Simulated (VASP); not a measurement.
# TiO2 (Pbcn) in VASP: a series of runs

TiO2 is run at these levels: PBE, PBEsol, BLYP; tasks: single point.

Everything below comes from runs of VASP 6.6.1. Logs are shortened: lines on timing, memory, paths and dates and some standing lists are left out, and cuts for length are marked.

## 1. The cell of the first run

The structure is orthorhombic, space group Pbcn (No. 60). Conventional cell: a = 4.545 Å, b = 5.520 Å, c = 4.909 Å, α = 90.00°, β = 90.00°, γ = 90.00°. Within 2.5 Å of Ti (site symmetry 2) lie 6 O at 1.88 to 2.09 Å. O (site symmetry 1) has 3 Ti at 1.88 to 2.09 Å and 12 O at 2.58 to 2.97 Å within 3.0 Å.

## 2. Single point, PBE

Input file INCAR:

```
SYSTEM = TiO2
  PREC = Accurate
  ENCUT = 520
  EDIFF = 1E-7
  ISMEAR = -1
  SIGMA = 0.05
  LREAL = .FALSE.
  LASPH = .TRUE.
  NELM = 80
  ALGO = Normal
  ISIF = 2
  LWAVE = .FALSE.
  LCHARG = .FALSE.
  GGA = PE
  NBANDS = 60
```

Input file KPOINTS:

```
Automatic mesh
0
G
  3 2 3
  0 0 0
```

Input file POSCAR:

```
TiO2
1.0
    4.5453495500      0.0000000000      0.0000000000
    0.0000000000      5.5196194400      0.0000000000
    0.0000000000      0.0000000000      4.9091968600
Ti O
4 8
Direct
    0.0000000000      0.1729909300      0.7500000000
    0.5000000000      0.3270090700      0.2500000000
    0.0000000000      0.8270090700      0.2500000000
    0.5000000000      0.6729909300      0.7500000000
    0.2714506200      0.3817246400      0.9186490800
    0.7714506200      0.1182753600      0.0813509200
    0.2285493800      0.1182753600      0.4186490800
    0.7285493800      0.3817246400      0.5813509200
    0.2714506200      0.6182753600      0.4186490800
    0.7714506200      0.8817246400      0.5813509200
    0.2285493800      0.8817246400      0.9186490800
    0.7285493800      0.6182753600      0.0813509200
```

Potentials or basis: VASP PAW PBE potentials, release 64 (Ti_sv, O).

Run with:

```console
cat potpaw_PBE.64/Ti_sv/POTCAR potpaw_PBE.64/O/POTCAR > POTCAR
mpirun -np 1 vasp_std > vasp.out
```

OUTCAR:

```text
SYSTEM = TiO2
   PREC = Accurate
   ENCUT = 520
   EDIFF = 1E-7
   ISMEAR = -1
   LREAL = .FALSE.
   LASPH = .TRUE.
   NELM = 80
   ISIF = 2
   GGA = PE

 ion  position               nearest neighbor table
   1  0.000  0.173  0.750-   5 1.88   8 1.88   7 1.95   6 1.95  10 2.09  11 2.09
   2  0.500  0.327  0.250-   6 1.88   7 1.88   5 1.95   8 1.95   9 2.09  12 2.09
   3  0.000  0.827  0.250-   9 1.88  12 1.88  11 1.95  10 1.95   6 2.09   7 2.09
   4  0.500  0.673  0.750-  10 1.88  11 1.88   9 1.95  12 1.95   5 2.09   8 2.09
   5  0.271  0.382  0.919-   1 1.88   2 1.95   4 2.09
   6  0.771  0.118  0.081-   2 1.88   1 1.95   3 2.09
   7  0.229  0.118  0.419-   2 1.88   1 1.95   3 2.09
   8  0.729  0.382  0.581-   1 1.88   2 1.95   4 2.09
   9  0.271  0.618  0.419-   3 1.88   4 1.95   2 2.09
  10  0.771  0.882  0.581-   4 1.88   3 1.95   1 2.09
  11  0.229  0.882  0.919-   4 1.88   3 1.95   1 2.09
  12  0.729  0.618  0.081-   3 1.88   4 1.95   2 2.09

  LATTYP: Found a simple orthorhombic cell.
 ALAT       =     4.5453495500
 B/A-ratio  =     1.0800482572
 C/A-ratio  =     1.2143443269

  Lattice vectors:

 A1 = (  -4.5453495500,   0.0000000000,   0.0000000000)
 A2 = (   0.0000000000,   0.0000000000,   4.9091968600)
 A3 = (   0.0000000000,   5.5196194400,   0.0000000000)

Analysis of symmetry for initial positions (statically):
=====================================================================
 Subroutine PRICEL returns:
 Original cell was already a primitive cell.

 Routine SETGRP: Setting up the symmetry group for a
 simple orthorhombic supercell.

 Subroutine GETGRP returns: Found  8 space group operations
 (whereof  2 operations were pure point group operations)
 out of a pool of  8 trial point group operations.

The static configuration has the point symmetry S_2 .
 The point group associated with its full space group is D_2h.

Analysis of symmetry for dynamics (positions and initial velocities):
=====================================================================
 Subroutine PRICEL returns:
 Original cell was already a primitive cell.

 Routine SETGRP: Setting up the symmetry group for a
 simple orthorhombic supercell.

 Subroutine GETGRP returns: Found  8 space group operations
 (whereof  2 operations were pure point group operations)
 out of a pool of  8 trial point group operations.

The dynamic configuration has the point symmetry S_2 .
 The point group associated with its full space group is D_2h.

 Subroutine INISYM returns: Found  8 space group operations
 (whereof  2 operations are pure point group operations),
 and found     1 'primitive' translations

----------------------------------------------------------------------------------------

                                     Primitive cell

  volume of cell :     123.1649

  direct lattice vectors                    reciprocal lattice vectors
     4.545349550  0.000000000  0.000000000     0.220005082  0.000000000  0.000000000
     0.000000000  5.519619440  0.000000000     0.000000000  0.181171911  0.000000000
     0.000000000  0.000000000  4.909196860     0.000000000  0.000000000  0.203699307

  length of vectors
     4.545349550  5.519619440  4.909196860     0.220005082  0.181171911  0.203699307

  position of ions in fractional coordinates (direct lattice)
     0.000000000  0.172990930  0.750000000
     0.500000000  0.327009070  0.250000000
     0.000000000  0.827009070  0.250000000
     0.500000000  0.672990930  0.750000000
     0.271450620  0.381724640  0.918649080
     0.771450620  0.118275360  0.081350920
     0.228549380  0.118275360  0.418649080
     0.728549380  0.381724640  0.581350920
     0.271450620  0.618275360  0.418649080
     0.771450620  0.881724640  0.581350920
     0.228549380  0.881724640  0.918649080
     0.728549380  0.618275360  0.081350920

  ion indices of the primitive-cell ions
   primitive index   ion index
                 1           1
                 2           2
                 3           3
                 4           4
                 5           5
                 6           6
                 7           7
                 8           8
                 9           9
                10          10
                11          11
                12          12

----------------------------------------------------------------------------------------

 KPOINTS: Automatic mesh

Automatic generation of k-mesh.
 Grid dimensions read from file:
 generate k-points for:    3    2    3

 Generating k-lattice:

  Cartesian coordinates                     Fractional coordinates (reciprocal lattice)
     0.073335027  0.000000000  0.000000000     0.333333333  0.000000000  0.000000000
     0.000000000  0.090585955  0.000000000     0.000000000  0.500000000  0.000000000
     0.000000000  0.000000000  0.067899769     0.000000000  0.000000000  0.333333333

  Length of vectors
     0.073335027  0.090585955  0.067899769

[... 88 lines left out ...]
 fundamental gap:      2.6470561870
 Fermi energy:         5.8715330617

 k-point     1 :       0.0000    0.0000    0.0000
  band No.  band energies     occupation
      1     -51.8055      2.00000
      2     -51.7836      2.00000
      3     -51.7756      2.00000
      4     -51.7700      2.00000
      5     -28.2426      2.00000
      6     -28.1642      2.00000
[... 52 lines left out ...]
     59       9.0355      0.00000
     60       9.3109      0.00000

 k-point     2 :       0.3333    0.0000    0.0000
  band No.  band energies     occupation
      1     -51.8000      2.00000
      2     -51.7890      2.00000
      3     -51.7741      2.00000
      4     -51.7714      2.00000
      5     -28.2026      2.00000
      6     -28.1397      2.00000
[... 52 lines left out ...]
     59       8.6962      0.00000
     60       8.8041      0.00000

 k-point     3 :       0.0000    0.5000    0.0000
  band No.  band energies     occupation
      1     -51.7964      2.00000
      2     -51.7964      2.00000
      3     -51.7709      2.00000
      4     -51.7709      2.00000
      5     -28.1842      2.00000
      6     -28.1842      2.00000
[... 52 lines left out ...]
     59       9.1269      0.00000
     60       9.1269      0.00000

 k-point     4 :       0.3333    0.5000    0.0000
  band No.  band energies     occupation
      1     -51.7949      2.00000
      2     -51.7949      2.00000
      3     -51.7724      2.00000
      4     -51.7724      2.00000
      5     -28.1791      2.00000
      6     -28.1791      2.00000
[... 52 lines left out ...]
     59       8.9509      0.00000
     60       8.9509      0.00000

 k-point     5 :       0.0000    0.0000    0.3333
  band No.  band energies     occupation
      1     -51.7966      2.00000
      2     -51.7816      2.00000
      3     -51.7789      2.00000
      4     -51.7775      2.00000
      5     -28.2006      2.00000
      6     -28.1780      2.00000
[... 52 lines left out ...]
     59       8.9034      0.00000
     60       9.2857      0.00000

 k-point     6 :       0.3333    0.0000    0.3333
  band No.  band energies     occupation
      1     -51.7928      2.00000
      2     -51.7853      2.00000
      3     -51.7785      2.00000
      4     -51.7778      2.00000
      5     -28.1828      2.00000
      6     -28.1726      2.00000
[... 52 lines left out ...]
     59       8.9184      0.00000
     60       8.9852      0.00000

 k-point     7 :       0.0000    0.5000    0.3333
  band No.  band energies     occupation
      1     -51.7900      2.00000
      2     -51.7900      2.00000
      3     -51.7773      2.00000
      4     -51.7773      2.00000
      5     -28.1769      2.00000
      6     -28.1769      2.00000
[... 52 lines left out ...]
     59       9.0053      0.00000
     60       9.0053      0.00000

 k-point     8 :       0.3333    0.5000    0.3333
  band No.  band energies     occupation
      1     -51.7892      2.00000
      2     -51.7892      2.00000
      3     -51.7780      2.00000
      4     -51.7780      2.00000
      5     -28.2017      2.00000
      6     -28.1961      2.00000
[... 52 lines left out ...]
     59       8.7136      0.00000
     60       8.7439      0.00000

------------------------ aborting loop because EDIFF is reached ----------------------------------------

  FORCE on cell =-STRESS in cart. coord.  units (eV):
  Direction    XX          YY          ZZ          XY          YZ          ZX
  --------------------------------------------------------------------------------------
  -------------------------------------------------------------------------------------
  Total        3.6502205      3.8625624      3.6342759      0.0000000      0.0000000      0.0000000
  in kB       47.4835101     50.2457369     47.2760966      0.0000000      0.0000000      0.0000000
  external PRESSURE =      48.3351146 kB  Pullay stress =       0.0000000 kB

 VOLUME and BASIS-vectors are now :
 -----------------------------------------------------------------------------
  energy-cutoff  :      520.00
  volume of cell :      123.16
      direct lattice vectors                 reciprocal lattice vectors
     4.545349550  0.000000000  0.000000000     0.220005082  0.000000000  0.000000000
     0.000000000  5.519619440  0.000000000     0.000000000  0.181171911  0.000000000
     0.000000000  0.000000000  4.909196860     0.000000000  0.000000000  0.203699307

 POSITION                                       TOTAL-FORCE (eV/Angst)
 -----------------------------------------------------------------------------------
      0.00000      0.95484      3.68190        -0.000000      0.104803     -0.000000
      2.27267      1.80497      1.22730        -0.000000     -0.104803     -0.000000
      0.00000      4.56478      1.22730        -0.000000     -0.104803     -0.000000
      2.27267      3.71465      3.68190        -0.000000      0.104803     -0.000000
      1.23384      2.10697      4.50983        -0.041845     -0.021793     -0.006135
      3.50651      0.65283      0.39937        -0.041845      0.021793      0.006135
      1.03884      0.65283      2.05523         0.041845      0.021793     -0.006135
      3.31151      2.10697      2.85397         0.041845     -0.021793      0.006135
      1.23384      3.41264      2.05523        -0.041845      0.021793     -0.006135
      3.50651      4.86678      2.85397        -0.041845     -0.021793      0.006135
      1.03884      4.86678      4.50983         0.041845     -0.021793     -0.006135
      3.31151      3.41264      0.39937         0.041845      0.021793      0.006135
 -----------------------------------------------------------------------------------
    total drift:                                0.000000      0.000000      0.000000

  FREE ENERGIE OF THE ION-ELECTRON SYSTEM (eV)
  ---------------------------------------------------
  free  energy   TOTEN  =      -107.3470981468 eV

  energy  without entropy=     -107.3470981468  energy(sigma->0) =     -107.34709815
```

Wall time 84 s (1 thread of Intel Xeon Platinum 8559C (Emerald Rapids), shared host); peak memory 0.25 GiB.

What came out:

```
Free energy            : -107.3471 eV
Pressure               : 4.8 GPa
Largest force          : 0.105 eV/Å
Band gap on the k mesh : 2.65 eV
```

Forces in eV/Å, atoms in the order of the input:
```
Ti   0.000  0.105  0.000
Ti   0.000 -0.105  0.000
Ti   0.000 -0.105  0.000
Ti   0.000  0.105  0.000
O   -0.042 -0.022 -0.006
O   -0.042  0.022  0.006
O    0.042  0.022 -0.006
O    0.042 -0.022  0.006
O   -0.042  0.022 -0.006
O   -0.042 -0.022  0.006
O    0.042 -0.022 -0.006
O    0.042  0.022  0.006
```

Levels at points of the mesh, in eV from the valence-band top:
```csv
k point,band 45,band 46,band 47,band 48,band 49,band 50,band 51,band 52
"(0.00, 0.00, 0.00)",-0.53,-0.43,-0.03,0.00,2.65,2.65,2.79,2.81
"(0.00, 0.50, 0.00)",-1.21,-1.21,-0.15,-0.15,2.76,2.76,3.19,3.19
```

Caveat: the k points lie up to 0.57 Å⁻¹ apart.

## 3. Single point, PBEsol

This run uses another cell than the first one, of 10.14 Å³/atom.

Input file INCAR:

```
SYSTEM = TiO2
ALGO = Normal
EDIFF = 1E-7
ENCUT = 520
GGA = PS
ISIF = 2
ISMEAR = -1
LASPH = .True.
LCHARG = .False.
LREAL = .False.
LWAVE = .False.
NBANDS = 60
NELM = 100
PREC = Accurate
SIGMA = 0.05
```

Input file KPOINTS:

```
k-points
0
Gamma
  6 5 6
  0 0 0
```

Input file POSCAR:

```
TiO2
1.0
    4.5378292430      0.0000000000      0.0000000000
    0.0000000000      5.4948869884      0.0000000000
    0.0000000000      0.0000000000      4.8789139383
Ti O
4 8
Direct
    0.0000000000      0.1751265838      0.7500000000
    0.5000000000      0.3248734162      0.2500000000
    0.0000000000      0.8248734162      0.2500000000
    0.5000000000      0.6751265838      0.7500000000
    0.2715644689      0.3817857645      0.9187931579
    0.7715644689      0.1182142355      0.0812068421
    0.2284355311      0.1182142355      0.4187931579
    0.7284355311      0.3817857645      0.5812068421
    0.2715644689      0.6182142355      0.4187931579
    0.7715644689      0.8817857645      0.5812068421
    0.2284355311      0.8817857645      0.9187931579
    0.7284355311      0.6182142355      0.0812068421
```

Potentials or basis: VASP PAW PBE potentials, release 64 (Ti_sv, O).

Run with:

```console
cat potpaw_PBE.64/Ti_sv/POTCAR potpaw_PBE.64/O/POTCAR > POTCAR
mpirun -np 1 vasp_std > vasp.out
```

Run time: 6.7 min. Hardware: 1 thread of Intel Xeon Platinum 8559C (Emerald Rapids), shared host; peak memory 0.37 GiB.

Results (log left out):

```yaml
Free_energy: -112.2795 eV
Pressure: 0.7 GPa
Largest_force: 0.031 eV/Å
Band_gap_on_the_k_mesh: 2.64 eV (least direct gap 2.70 eV)
```

Forces in eV/Å, atoms in the order of the input:
```
Ti   0.000 -0.031  0.000
Ti   0.000  0.031  0.000
Ti   0.000  0.031  0.000
Ti   0.000 -0.031  0.000
O    0.010  0.027  0.000
O    0.010 -0.027  0.000
O   -0.010 -0.027  0.000
O   -0.010  0.027  0.000
O    0.010 -0.027  0.000
O    0.010  0.027  0.000
O   -0.010  0.027  0.000
O   -0.010 -0.027  0.000
```

Stress tensor (GPa, compression positive):
```
0.75 0.00 0.00
0.00 0.64 0.00
0.00 0.00 0.82
```

Levels at points of the mesh, in eV from the valence-band top:
| k point | band 45 | band 46 | band 47 | band 48 | band 49 | band 50 | band 51 | band 52 |
| --- | --- | --- | --- | --- | --- | --- | --- | --- |
| (0.00, 0.00, 0.00) | -0.53 | -0.41 | -0.01 | 0.00 | 2.70 | 2.70 | 2.84 | 2.87 |
| (0.50, 0.00, 0.00) | -0.50 | -0.50 | -0.25 | -0.25 | 3.15 | 3.15 | 3.29 | 3.29 |
| (0.00, 0.00, 0.50) | -0.43 | -0.43 | -0.29 | -0.29 | 2.64 | 2.64 | 3.09 | 3.09 |
| (0.50, 0.00, 0.50) | -0.50 | -0.50 | -0.50 | -0.50 | 3.02 | 3.02 | 3.02 | 3.02 |

Caveat: the PAW data sets were made with another functional, which shifts forces and pressure a little. A k mesh can miss the band edges.

## 4. Single point, BLYP

This run uses another cell than the first one, of 10.75 Å³/atom.

Input file INCAR:

```
PREC = Accurate
ENCUT = 520
EDIFF = 1E-7
ISMEAR = -1
SIGMA = 0.05
LREAL = F
LASPH = T
NELM = 80
ALGO = Normal
ISIF = 2
LWAVE = F
LCHARG = F
GGA = B5
ALDAX = 1.0
AGGAX = 1.0
AGGAC = 1.0
ALDAC = 0.0
NBANDS = 60
```

Input file KPOINTS:

```
regular mesh
0
Gamma
  6 5 6
```

Input file POSCAR:

```
TiO2
1.0
    4.6078454666      0.0000000000      0.0000000000
    0.0000000000      5.6412993902      0.0000000000
    0.0000000000      0.0000000000      4.9632727114
Ti O
4 8
Direct
    0.0000000000      0.1785112205      0.7500000000
    0.5000000000      0.3214887795      0.2500000000
    0.0000000000      0.8214887795      0.2500000000
    0.5000000000      0.6785112205      0.7500000000
    0.2706953294      0.3790133241      0.9188442294
    0.7706953294      0.1209866759      0.0811557706
    0.2293046706      0.1209866759      0.4188442294
    0.7293046706      0.3790133241      0.5811557706
    0.2706953294      0.6209866759      0.4188442294
    0.7706953294      0.8790133241      0.5811557706
    0.2293046706      0.8790133241      0.9188442294
    0.7293046706      0.6209866759      0.0811557706
```

Run with:

```console
cat potpaw_PBE.64/Ti_sv/POTCAR potpaw_PBE.64/O/POTCAR > POTCAR
mpirun -np 1 vasp_std > vasp.out
```

Wall time 8.7 min (1 thread of Intel Xeon Platinum 8559C (Emerald Rapids), shared host); peak memory 0.38 GiB.

It converged, with:

- Free energy: -103.0987 eV
- Pressure: 1.1 GPa
- Largest force: 0.091 eV/Å
- Band gap on the k mesh: 2.53 eV (least direct gap 2.56 eV)

Forces in eV/Å, atoms in the order of the input:
```
Ti   0.000 -0.091  0.000
Ti   0.000  0.091  0.000
Ti   0.000  0.091  0.000
Ti   0.000 -0.091  0.000
O    0.036  0.058  0.008
O    0.036 -0.058 -0.008
O   -0.036 -0.058  0.008
O   -0.036  0.058 -0.008
O    0.036 -0.058  0.008
O    0.036  0.058 -0.008
O   -0.036  0.058  0.008
O   -0.036 -0.058 -0.008
```

Stress tensor (GPa, compression positive):
```
1.20 0.00 0.00
0.00 0.94 0.00
0.00 0.00 1.14
```

Levels at points of the mesh, in eV from the valence-band top:
| k point | band 46 | band 47 | band 48 | band 49 | band 50 | band 51 |
| --- | --- | --- | --- | --- | --- | --- |
| (0.00, 0.00, 0.00) | -0.43 | 0.00 | 0.00 | 2.56 | 2.58 | 2.68 |
| (0.50, 0.00, 0.00) | -0.52 | -0.23 | -0.23 | 2.99 | 2.99 | 3.12 |
| (0.00, 0.00, 0.50) | -0.35 | -0.28 | -0.28 | 2.53 | 2.53 | 2.92 |
| (0.50, 0.00, 0.50) | -0.51 | -0.51 | -0.51 | 2.87 | 2.87 | 2.87 |

Caveat: the PAW data sets were made with another functional, which shifts forces and pressure a little.

## 5. The runs side by side

| level | cell | k mesh | gap on the mesh (eV) | pressure (GPa) | largest force (eV/Å) |
| --- | --- | --- | --- | --- | --- |
| PBE | a = 4.545, b = 5.520, c = 4.909 Å, 12 atoms, atomic positions A | 3 × 2 × 3 | 2.65 | 4.8 | 0.10 |
| PBEsol | a = 4.538, b = 5.495, c = 4.879 Å, 12 atoms, atomic positions B | 6 × 5 × 6 | 2.64 | 0.7 | 0.03 |
| BLYP | a = 4.608, b = 5.641, c = 4.963 Å, 12 atoms, atomic positions C | 6 × 5 × 6 | 2.53 | 1.1 | 0.09 |

Alike in all rows: task single point; potentials or basis VASP PAW PBE potentials, release 64 (Ti_sv, O); no spin polarisation; cutoff (eV) 520; smearing fermi-dirac 0.05 eV.

Caveats: some runs use coarse meshes; the PAW data sets were made with another functional, which shifts forces and pressure a little (at least some runs).

Absolute energies hang on the potentials; compare differences alone.
